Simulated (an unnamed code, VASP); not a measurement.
One calculation of Mo, two programs

File INCAR:

```
SYSTEM = Mo
PREC     = Accurate       ! precision mode
ENCUT    = 500            ! plane-wave cutoff, eV
EDIFF    = 1E-6           ! SCF threshold, eV
ISMEAR   = 0              ! smearing method
SIGMA    = 0.15           ! smearing width, eV
LREAL    = .FALSE.        ! projectors in reciprocal space
LASPH    = .TRUE.         ! aspherical terms in the spheres
NELM     = 120            ! most SCF steps
ALGO     = Normal         ! electronic algorithm
ISIF     = 2              ! what is computed and relaxed
LWAVE    = .FALSE.        ! write WAVECAR
LCHARG   = .TRUE.         ! write CHGCAR
GGA      = CA             ! functional
LELF     = .TRUE.         ! ELF
LVHAR    = .TRUE.       
NBANDS   = 13             ! bands
GGA_COMPAT= .FALSE.
```

KPOINTS

```
Automatic mesh
0
G
  17 17 17
  0 0 0
```

File POSCAR:

```
Mo
1.0
    2.5547461120      0.0000000000      0.0000000000
    0.0000000000      2.5547461120      0.0000000000
    0.0000000000      0.0000000000      2.5547461120
Mo
1
Direct
    0.0000000000      0.0000000000      0.0000000000
```

Input for the unnamed code:

```yaml
crystal:
  lattice:
    - [2.554746112, 0.0, 0.0]
    - [0.0, 2.554746112, 0.0]
    - [0.0, 0.0, 2.554746112]
  atoms:
    - { symbol: Mo, position: [0.0, 0.0, 0.0] }
kpoints:
  mp_grid: { grid: [17, 17, 17] }
  band_path:
    path:
      - [0.0, 0.0, 0.0]
      - [0.0, 0.5, 0.0]
      - [0.5, 0.5, 0.0]
      - [0.0, 0.0, 0.0]
      - [0.5, 0.5, 0.5]
      - [0.0, 0.5, 0.0]
      - [0.5, 0.5, 0.5]
      - [0.5, 0.5, 0.0]
    npoints: 8
scf:
  occupations: { method: gaussian, width: 0.15 }
hamiltonian:
  xc: lda
  pseudopotentials: { kind: paw }
output:
  forces: true
  stress: true
  eigenvalues: true
  populations: true
accuracy: medium
```

Alike in both runs: task single point; functional LDA; k mesh 17 × 17 × 17; occupations gaussian, width 0.15 eV; no spin polarisation.

|  | VASP | unnamed code |
| --- | --- | --- |
| version | VASP 6.6.1 | unnamed code |
| potentials or method | VASP PAW LDA potentials, release 64 (Mo_sv) | PAW with the unnamed code's default frozen-core files, scalar-relativistic |
| plane-wave cutoff (eV) | 500 | 420 |
| valence electrons in the cell | 14 | 14 |

The unnamed code gave:

- gap on the k mesh at the Fermi level (eV): none
- pressure (GPa): 0.0

Problem. Which values does VASP return?

Solution. gap on the k mesh at the Fermi level (eV): none; pressure (GPa): 1.0.

LDA's correlation is that of Perdew and Zunger in VASP and of Perdew and Wang (1992) in the unnamed code. A gap of «none» marks a metal or a gap that the smearing closes.

Cost of the runs:

- unnamed code: 3.2 s of wall time on 1 thread of an Arm Neoverse V1, started by `dft run input.yaml --threads 1 --pin off --max-ram 2048MiB --backend cpu --events-out ev --progress --plain --runs-dir out`.

Each time is that of a single run on a host shared with other jobs, which can slow it. A time includes anything else that the run computed. The unnamed code was a development build. These times show the scale of the cost.
